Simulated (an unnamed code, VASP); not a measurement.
## Two plane-wave programs on ZnCd3O4

```xyz
8
Lattice="4.9987 0.0000 0.0000 0.0000 4.9987 0.0000 0.0000 0.0000 4.9987" Properties=species:S:1:pos:R:3 pbc="T T T"
Zn    0.0000    0.0000    0.0000
Cd    0.0000    2.4994    2.4994
Cd    2.4994    0.0000    2.4994
Cd    2.4994    2.4994    0.0000
O     3.8381    3.8381    1.1606
O     3.8381    1.1606    3.8381
O     1.1606    3.8381    3.8381
O     1.1606    1.1606    1.1606
```

Alike in both runs: functional PBE; k mesh 8 × 8 × 8; occupations gaussian, width 0.1 eV; no spin polarisation.

The unnamed code relaxed the structure, and its values are those at the end. VASP's run is a single point on that final structure, the one shown.

|  | VASP | unnamed code |
| --- | --- | --- |
| version | VASP 6.6.1 | unnamed code |
| potentials or method | VASP PAW PBE potentials, release 64 (Zn, Cd, O) | scalar-relativistic, plane waves, PAW |
| plane-wave cutoff (eV) | 520 | 420 |
| valence electrons in the cell | 72 | 96 |

|  | VASP | unnamed code | unnamed code less VASP |
| --- | --- | --- | --- |
| gap on the k mesh at the Fermi level (eV) | none | none | - |
| pressure (GPa) | 1.1 | 0.0 | -1.07 |
| rms of the force components (eV/Å) | 0.012 | 0.003 | -0.0091 |

A gap of «none» marks a metal or a gap that the smearing closes. With one functional, cell and mesh, what is left measures potentials, basis and numerics. VASP's potentials hold 72 valence electrons a cell and the unnamed code's 96, so a difference there can come from the potentials and not from the codes.

Time and hardware:

|  | unnamed code | VASP |
| --- | --- | --- |
| wall time | 126 s | not given |
| run on | 1 thread | 1 core |
| processor | Intel Xeon at 2.5 GHz (Skylake/Cascade Lake) | Intel Xeon 6975P-C (Granite Rapids) |
| launch command | `dft run input.yaml --threads 1 --pin off --max-ram 2560MiB --backend cpu --events-out ev --progress --plain --runs-dir out` | `mpirun -np 1 vasp_std > vasp.out` |

Each run was timed once on a shared host, so it is rough. The unnamed code's time covers its whole relaxation, of 3 steps. The unnamed code was a development build. These times show the scale of the cost.
